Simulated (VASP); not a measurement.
Crystal: Li.

```
Li
1.0
    -1.75465    1.75465    1.75465
     1.75465   -1.75465    1.75465
     1.75465    1.75465   -1.75465
Li
1
Direct
  0.00000 0.00000 0.00000
```

```yaml
Program: VASP 6.6.1
Task: relaxation of cell and atoms
Functional: PBEsol
Dispersion: D4
Potentials_or_basis: VASP PAW PBE potentials, release 64 (Li_sv)
Cutoff: 750 eV
k_mesh: 10 × 10 × 10
Occupations: gaussian, width 0.1 eV
Spin: no spin polarisation
```

At the start: pressure -1.0 GPa; volume 21.61 Å³/atom.

Task: How do energy, volume and symmetry change on relaxing?

Result: Over 3 steps the energy falls by 4.8 meV/atom and the volume is 20.17 Å³/atom (-6.7 %); space group Im-3m (No. 229, to 0.1 Å) before and after.

The path:
| step | energy change (eV) | largest force (eV/Å) | pressure (GPa) | volume (Å³) |
| --- | --- | --- | --- | --- |
| 1 | 0.0000 | 0.0000 | -0.96 | 21.61 |
| 2 | -0.0021 | 0.0000 | -0.74 | 21.21 |
| 3 | -0.0048 | 0.0000 | -0.08 | 20.17 |

Final structure:
```
CELL_PARAMETERS angstrom
-1.71474 1.71474 1.71474
1.71474 -1.71474 1.71474
1.71474 1.71474 -1.71474
ATOMIC_POSITIONS crystal
Li 0.00000 0.00000 0.00000
```

Caveat: the PAW data sets were made with another functional, which shifts forces and pressure a little.

Cost: the PBEsol+D4 cell relaxation behind this took 22 s on one MPI rank of Intel Xeon 8481C. Launch command: `mpirun -np 1 vasp_std > vasp.out`. The host was shared, so the time is rough.
